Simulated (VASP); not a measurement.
# Ta18N17 (a cell with a defect) in VASP: single point with PBEsol

Aim: the single point of Ta18N17 (a cell with a defect) with PBEsol.

Everything below comes from runs of VASP 6.6.1. Logs are shortened: lines on timing, memory, paths and dates and some standing lists are left out, and cuts for length are marked.

**1. The cell of the first run**

The cell holds a defect, 35 atoms: a = 8.969 Å, b = 8.969 Å, c = 5.792 Å, α = 90.00°, β = 90.00°, γ = 120.00°.

**2. Single point, PBEsol**

INCAR

```
SYSTEM = Ta18N17
ALGO = Normal
EDIFF = 1E-6
ENCUT = 520
GGA = PS
ISIF = 2
ISMEAR = 1
LASPH = .TRUE.
LCHARG = .FALSE.
LREAL = Auto
LWAVE = .FALSE.
NBANDS = 164
NELM = 100
PREC = Accurate
SIGMA = 0.1
```

KPOINTS

```
k-points
0
G
  2 2 2
  0 0 0
```

POSCAR

```
Ta18N17
1.0
    7.7675072900      4.4845723700      0.0000000000
   -7.7675072400      4.4845724600      0.0000000000
    0.0000000000      0.0000000000      5.7917586500
Ta N
18 17
Direct
   -0.0011057300      0.0009370600     -0.0004080600
    0.3352141400      0.6645371900     -0.0004751700
    0.6649024700      0.3348861400     -0.0005234300
    0.0008953400      0.6672014300      0.2498117400
    0.3351571700      0.3364732300      0.2474968100
    0.6645375700     -0.0022599400      0.2497631100
    0.0021005800      0.3352860000      0.2497787500
    0.3325908400     -0.0011131100      0.2498244300
    0.6632761200      0.6645553100      0.2476017400
   -0.0015405700      0.0013507200      0.4995603000
    0.3405609100      0.6592335600      0.4994733100
    0.6643867400      0.3353742200      0.4995202100
    0.0009167500      0.6672433000      0.7492634500
    0.3351988000      0.3365385900      0.7514372700
    0.6645522200     -0.0022496600      0.7492919300
    0.0020907200      0.3352809800      0.7492904700
    0.3325987200     -0.0010986600      0.7492606400
    0.6633337800      0.6646176900      0.7515095700
    0.1299097800      0.8699052800     -0.0004288100
    0.4661415900      0.5337351600     -0.0004887300
    0.7965516200      0.2032925400     -0.0004583100
    0.0727317900      0.5364784300     -0.0004535400
    0.4021758300      0.1997461400     -0.0004930400
    0.7377271000      0.8677817500     -0.0004130400
    0.1320399200      0.2621021500     -0.0004778600
    0.4633289300      0.9270298300     -0.0004343100
    0.8000551300      0.5975826400     -0.0004149500
    0.1301467600      0.8697048400      0.4995615500
    0.7976614600      0.2021900100      0.4995868100
    0.0781646100      0.5413069600      0.4995399100
    0.4014472900      0.2016274900      0.4995336300
    0.7345950800      0.8657313300      0.4995520800
    0.1341201300      0.2652247000      0.4995356600
    0.4585058200      0.9216151700      0.4995292900
    0.7981632300      0.5982495400      0.4995548700
```

Potentials or basis: VASP PAW PBE potentials, release 64 (Ta_pv, N).

Launch:

```console
$ cat potpaw_PBE.64/Ta_pv/POTCAR potpaw_PBE.64/N/POTCAR > POTCAR
$ mpirun -np 1 vasp_std > vasp.out
```

OUTCAR:

```text
SYSTEM = Ta18N17
   EDIFF = 1E-6
   ENCUT = 520
   GGA = PS
   ISIF = 2
   ISMEAR = 1
   LASPH = .TRUE.
   LREAL = Auto
   NELM = 100
   PREC = Accurate

 ion  position               nearest neighbor table
   1  0.999  0.001  1.000-  25 2.03  24 2.03  19 2.04  10 2.90  10 2.90   7 3.32   6 3.32  16 3.32
                            15 3.32   8 3.33   4 3.33  13 3.33  17 3.33   5 3.34  18 3.34  14 3.34
   2  0.335  0.665  1.000-  20 2.03  22 2.04  26 2.04  11 2.90  11 2.90  14 3.27   5 3.27   9 3.27
                            18 3.27   7 3.31  16 3.31   6 3.31  15 3.31  13 3.34   4 3.34  17 3.34
   3  0.665  0.335  0.999-  27 2.04  23 2.04  21 2.04  12 2.90  12 2.90  18 3.29   9 3.29  14 3.29
                             5 3.29  17 3.33  13 3.33   4 3.33   8 3.33  15 3.35  16 3.35   6 3.35
   4  0.001  0.667  0.250-  27 2.15  28 2.15  30 2.15  19 2.15  22 2.16  35 2.16  13 2.89  13 2.90
                             8 2.97   7 2.98   9 3.02  12 3.33   3 3.33   1 3.33  10 3.34   2 3.34
   5  0.335  0.336  0.247-  20 2.12  25 2.15  33 2.15  23 2.16  31 2.16  14 2.87  14 2.92   9 2.94
                             7 2.98   8 3.02  11 3.22   2 3.27   3 3.29  12 3.30   1 3.34  10 3.35
   6  0.665  0.998  0.250-  26 2.15  32 2.15  24 2.16  29 2.17  34 2.17  21 2.17  15 2.89  15 2.90
                             8 2.98   9 2.98   7 3.03   2 3.31  11 3.31  10 3.31   1 3.32   3 3.35
   7  0.002  0.335  0.250-  22 2.15  33 2.15  25 2.16  29 2.17  30 2.17  21 2.17  16 2.89  16 2.90
                             5 2.98   4 2.98   6 3.03   2 3.31  11 3.31  10 3.31   1 3.32   3 3.35
   8  0.333  0.999  0.250-  23 2.15  28 2.15  34 2.15  19 2.15  26 2.16  31 2.16  17 2.89  17 2.90
                             4 2.97   6 2.98   5 3.02  12 3.33   3 3.33   1 3.33  10 3.34   2 3.34
   9  0.663  0.665  0.248-  20 2.12  24 2.15  32 2.15  27 2.16  35 2.16  18 2.87  18 2.92   5 2.94
[... 22 lines left out ...]
  22  0.073  0.536  1.000-   2 2.04   7 2.15  16 2.15   4 2.16  13 2.16
  23  0.402  0.200  1.000-   3 2.04  17 2.15   8 2.15   5 2.16  14 2.16
  24  0.738  0.868  1.000-   1 2.03  18 2.15   9 2.15   6 2.16  15 2.16
[... 9 lines left out ...]
  34  0.459  0.922  0.500-  11 2.04   8 2.15  17 2.15   6 2.17  15 2.17
  35  0.798  0.598  0.500-  12 2.04  13 2.16   4 2.16  18 2.16   9 2.16

  LATTYP: Found a hexagonal cell.
 ALAT       =     8.9691448222
 C/A-ratio  =     0.6457425724

  Lattice vectors:

 A1 = (   7.7675072900,   4.4845723700,   0.0000000000)
 A2 = (  -7.7675072400,   4.4845724600,   0.0000000000)
 A3 = (   0.0000000000,   0.0000000000,   5.7917586500)

Analysis of symmetry for initial positions (statically):
=====================================================================
 Subroutine PRICEL returns:
 Original cell was already a primitive cell.

 Routine SETGRP: Setting up the symmetry group for a
 hexagonal supercell.

 Subroutine GETGRP returns: Found  1 space group operations
 (whereof  1 operations were pure point group operations)
 out of a pool of 24 trial point group operations.

The static configuration has the point symmetry C_1 .

Analysis of symmetry for dynamics (positions and initial velocities):
=====================================================================
 Subroutine PRICEL returns:
 Original cell was already a primitive cell.

 Routine SETGRP: Setting up the symmetry group for a
 hexagonal supercell.

 Subroutine GETGRP returns: Found  1 space group operations
 (whereof  1 operations were pure point group operations)
 out of a pool of 24 trial point group operations.

The dynamic configuration has the point symmetry C_1 .

 Subroutine INISYM returns: Found  1 space group operations
 (whereof  1 operations are pure point group operations),
 and found     1 'primitive' translations

----------------------------------------------------------------------------------------

                                     Primitive cell

  volume of cell :     403.4996

  direct lattice vectors                    reciprocal lattice vectors
     7.767507290  4.484572370  0.000000000     0.064370716  0.111493349  0.000000000
    -7.767507240  4.484572460  0.000000000    -0.064370715  0.111493350  0.000000000
     0.000000000  0.000000000  5.791758650     0.000000000  0.000000000  0.172659128

  length of vectors
     8.969144822  8.969144824  5.791758650     0.128741431  0.128741431  0.172659128

  position of ions in fractional coordinates (direct lattice)
     0.998894270  0.000937060  0.999591940
     0.335214140  0.664537190  0.999524830
     0.664902470  0.334886140  0.999476570
     0.000895340  0.667201430  0.249811740
     0.335157170  0.336473230  0.247496810
     0.664537570  0.997740060  0.249763110
[... 27 lines left out ...]
     0.458505820  0.921615170  0.499529290
     0.798163230  0.598249540  0.499554870

  ion indices of the primitive-cell ions
   primitive index   ion index
                 1           1
                 2           2
                 3           3
                 4           4
                 5           5
                 6           6
[... 27 lines left out ...]
                34          34
                35          35

----------------------------------------------------------------------------------------

 KPOINTS: k-points

Automatic generation of k-mesh.
 Grid dimensions read from file:
 generate k-points for:    2    2    2

 Generating k-lattice:

  Cartesian coordinates                     Fractional coordinates (reciprocal lattice)
     0.032185358  0.055746675  0.000000000     0.500000000  0.000000000  0.000000000
    -0.032185357  0.055746675  0.000000000     0.000000000  0.500000000  0.000000000
     0.000000000  0.000000000  0.086329564     0.000000000  0.000000000  0.500000000

  Length of vectors
     0.064370715  0.064370715  0.086329564

  Shift w.r.t. Gamma in fractional coordinates (k-lattice)
     0.000000000  0.000000000  0.000000000

 Subroutine IBZKPT returns following result:
 ===========================================

 Found      8 irreducible k-points:

 Following reciprocal coordinates:
            Coordinates               Weight
  0.000000  0.000000  0.000000      1.000000
  0.500000  0.000000  0.000000      1.000000
  0.000000  0.500000  0.000000      1.000000
  0.500000  0.500000  0.000000      1.000000
  0.000000  0.000000  0.500000      1.000000
  0.500000  0.000000  0.500000      1.000000
  0.000000  0.500000  0.500000      1.000000
  0.500000  0.500000  0.500000      1.000000
   k-points           NKPTS =      8   k-points in BZ     NKDIM =      8   number of bands    NBANDS=    164
   number of dos      NEDOS =    301   number of ions     NIONS =     35
   total plane-waves  NPLWV = 235200
   dimension x,y,z NGX =    70 NGY =   70 NGZ =   48
   dimension x,y,z NGXF=   140 NGYF=  140 NGZF=   96
   ions per type =              18  17
   NGX,Y,Z   is equivalent  to a cutoff of  12.97, 12.97, 13.78 a.u.
   NGXF,Y,Z  is equivalent  to a cutoff of  25.95, 25.95, 27.56 a.u.
 SYSTEM =  Ta18N17
   PREC   = accura    normal or accurate (medium, high low for compatibility)
   ISTART =      0    job   : 0-new  1-cont  2-samecut
   ICHARG =      2    charge: 1-file 2-atom 10-const
   ISPIN  =      1    spin polarized calculation?
   LNONCOLLINEAR =      F non collinear calculations
   LSORBIT =      F    spin-orbit coupling
   LASPH  =      T    aspherical Exc in radial PAW
   ENCUT  =  520.0 eV  38.22 Ry    6.18 a.u.  16.68 16.68 10.77*2*pi/ulx,y,z
   NELM   =    100;   NELMIN=  2; NELMDL= -5     # of ELM steps
   EDIFF  = 0.1E-05   stopping-criterion for ELM
   LREAL  =      T    real-space projection
   EDIFFG = 0.1E-04   stopping-criterion for IOM
   NSW    =      0    number of steps for IOM
   IBRION =     -1    ionic relax: 0-MD 1-quasi-New 2-CG
   NFREE  =      0    steps in history (QN), initial steepest desc. (CG)
   ISIF   =      2    stress and relaxation
   ISYM   =      2    0-nonsym 1-usesym 2-fastsym
   POTIM  = 0.5000    time-step for ionic-motion
   TEBEG  =    0.0;   TEEND  =   0.0 temperature during run
   PSTRESS=    0.0 pullay stress
   NELECT =     283.0000    total number of electrons
   NUPDOWN=      -1.0000    fix difference up-down
   EMIN   =  10.00;   EMAX   =-10.00  energy-range for DOS
   EFERMI =   0.00;   METHOD = LEGACY
   ISMEAR =     1;   SIGMA  =   0.10  broadening in eV -4-tet -1-fermi 0-gaus
   EFERMI_NEDOS =   21; number of points for ismear=-14 and -15
   IALGO  =     38    algorithm
   IMIX   =      4    mixing-type and parameters
     AMIX     =   0.40;   BMIX     =  1.00
     AMIX_MAG =   1.60;   BMIX_MAG =  1.00
  volume/ion in A,a.u.               =      11.53        77.80
  Fermi-wavevector in a.u.,A,eV,Ry     =   1.454530  2.748663 28.785256  2.115657
  Thomas-Fermi vector in A             =   2.571670
   LORBIT       =      0    0 simple, 1 ext, 2 COOP (PROOUT), +10 PAW based schemes
   GGA     = PS    functional components
   LHFCALC =     F    Hartree Fock is set to
   AEXX    =    0.0000 exact exchange contribution
   IVDW    =     0    specifies the selected vdW correction
   LEPSILON=     F    determine dielectric tensor
   LRPA    =     F    only Hartree local field effects (RPA)
 non-spin polarized calculation
 Methfessel and Paxton  Order N= 1 SIGMA  =   0.10
  energy-cutoff  :      520.00
  volume of cell :      403.50
 maximum number of plane-waves:     10900
 NGX is ok and might be reduce to    70

 number of electron     282.9999997 magnetization

 Free energy of the ion-electron system (eV)
  ---------------------------------------------------
  ext. energy  EPLUGINS =         0.00000000
  ---------------------------------------------------
  free energy    TOTEN  =      -415.92480108 eV

  energy without entropy =     -415.92638065  energy(sigma->0) =     -415.92532761

 E-fermi :   7.9507     XC(G=0): -13.1399

 val. band max:        7.8627135222   @ k =   0.5000   0.0000   0.0000
 cond. band min:       7.9605076713   @ k =   0.5000   0.5000   0.5000
 fundamental gap:      0.0977941490
 Fermi energy:         7.9506563308

 k-point     1 :       0.0000    0.0000    0.0000
  band No.  band energies     occupation
      1     -28.4034      2.00000
      2     -28.3434      2.00000
      3     -28.3365      2.00000
      4     -28.2790      2.00000
      5     -28.1295      2.00000
      6     -28.1049      2.00000
[... 1237 lines left out ...]
    152       9.3379     -0.00000
    153       9.3949     -0.00000
 [bands above 153 left out]

------------------------ aborting loop because EDIFF is reached ----------------------------------------

  FORCE on cell =-STRESS in cart. coord.  units (eV):
  Direction    XX          YY          ZZ          XY          YZ          ZX
  --------------------------------------------------------------------------------------
  -------------------------------------------------------------------------------------
  Total      -10.4407226     -6.7690185     11.1067663      0.0096652      0.0137890      0.0020868
  in kB      -41.4570101    -26.8777630     44.1016719      0.0383777      0.0547521      0.0082862
  external PRESSURE =      -8.0777004 kB  Pullay stress =       0.0000000 kB

 VOLUME and BASIS-vectors are now :
 -----------------------------------------------------------------------------
  energy-cutoff  :      520.00
  volume of cell :      403.50
      direct lattice vectors                 reciprocal lattice vectors
     7.767507290  4.484572370  0.000000000     0.064370716  0.111493349  0.000000000
    -7.767507240  4.484572460  0.000000000    -0.064370715  0.111493350  0.000000000
     0.000000000  0.000000000  5.791758650     0.000000000  0.000000000  0.172659128

 POSITION                                       TOTAL-FORCE (eV/Angst)
 -----------------------------------------------------------------------------------
      7.75164      4.48382      5.78940         0.067359     -0.002325     -0.003744
     -2.55802      4.48346      5.78901         0.224911      0.005540      0.000025
      2.56340      4.48362      5.78873         0.310039     -0.001843      0.006121
     -5.17554      2.99613      1.44685        -0.066426      0.016367      0.121713
     -0.01022      3.01198      1.43344         0.169973     -0.696257      0.497622
     -2.58815      7.45460      1.44657        -0.059784      0.301650     -0.108994
[... 27 lines left out ...]
     -3.59721      6.18925      2.89315         0.170145      0.290104     -0.000306
      1.55283      6.26231      2.89330        -0.220855     -0.272711     -0.001836
 -----------------------------------------------------------------------------------
    total drift:                               -0.006960      0.001255      0.001128

  FREE ENERGIE OF THE ION-ELECTRON SYSTEM (eV)
  ---------------------------------------------------
  free  energy   TOTEN  =      -415.9248010846 eV

  energy  without entropy=     -415.9263806495  energy(sigma->0) =     -415.92532761
```

Run time: 27 min. Hardware: 1 thread of Intel Xeon Platinum 8488C (Sapphire Rapids), shared host; peak memory 0.7 GiB.

What came out:

* Free energy: -415.9248 eV
* Pressure: -0.8 GPa
* Largest force: 0.878 eV/Å
* Band gap on the k mesh: zero (an odd number of electrons rules out a gap without spin polarisation)

Forces in eV/Å, atoms in the order of the input:
```
Ta   0.067 -0.002 -0.004
Ta   0.225  0.006  0.000
Ta   0.310 -0.002  0.006
Ta  -0.066  0.016  0.122
Ta   0.170 -0.696  0.498
Ta  -0.060  0.302 -0.109
Ta  -0.065 -0.304 -0.113
Ta  -0.068 -0.012  0.116
Ta   0.163  0.708  0.493
Ta  -0.186  0.001  0.001
Ta   0.177 -0.001  0.005
Ta   0.156 -0.002  0.002
Ta  -0.064  0.011 -0.115
Ta   0.171 -0.701 -0.488
Ta  -0.061  0.297  0.118
Ta  -0.065 -0.301  0.115
Ta  -0.067 -0.015 -0.116
Ta   0.163  0.703 -0.492
N    0.257  0.000 -0.002
N    0.077 -0.007  0.000
N    0.021 -0.002 -0.001
N   -0.069  0.010 -0.002
N   -0.133  0.171 -0.001
N   -0.185 -0.036 -0.003
N   -0.187  0.034 -0.002
N   -0.074 -0.008 -0.004
N   -0.138 -0.169 -0.005
N   -0.097 -0.005 -0.002
N   -0.169 -0.003 -0.006
N    0.174 -0.286  0.000
N   -0.210  0.281 -0.002
N   -0.053 -0.241 -0.002
N   -0.061  0.237 -0.002
N    0.170  0.290  0.000
N   -0.221 -0.273 -0.002
```

Stress tensor (GPa, compression positive):
```
-4.15  0.00  0.00
 0.00 -2.69  0.01
 0.00  0.01  4.41
```

Levels at points of the mesh, in eV from the Fermi level:
```tsv
k point	band 137	band 138	band 139	band 140	band 141	band 142	band 143	band 144	band 145	band 146
(0.00, 0.00, 0.00)	-1.72	-1.60	-1.45	-1.08	-0.90	0.11	0.64	0.81	0.82	0.82
(0.50, 0.00, 0.00)	-1.58	-1.39	-1.06	-0.36	-0.09	0.14	0.47	0.47	0.77	1.19
(0.00, 0.50, 0.00)	-1.58	-1.39	-1.06	-0.36	-0.09	0.14	0.47	0.47	0.77	1.19
(0.50, 0.50, 0.00)	-1.48	-1.41	-0.78	-0.71	-0.16	0.24	0.28	0.63	0.75	1.17
(0.00, 0.00, 0.50)	-1.56	-1.53	-1.48	-1.31	-0.96	-0.43	-0.11	0.45	0.72	0.78
(0.50, 0.00, 0.50)	-1.13	-1.10	-1.03	-0.90	-0.88	0.02	0.21	0.43	0.50	0.60
(0.00, 0.50, 0.50)	-1.13	-1.10	-1.03	-0.90	-0.88	0.02	0.21	0.43	0.50	0.60
(0.50, 0.50, 0.50)	-1.22	-1.11	-1.07	-0.86	-0.80	-0.16	0.01	0.37	0.49	0.57
```

Caveat: the k points lie up to 0.54 Å⁻¹ apart, too coarse for converged energies and pressures of a metal; the PAW data sets were made with another functional, which shifts forces and pressure a little; spin-orbit coupling is left out, which moves the levels of the heavy elements; an odd number of electrons without spin polarisation forces a metal; a magnetic or distorted state may lie lower.

The gap in the log of VASP goes by the Fermi energy; the results here count the filled bands.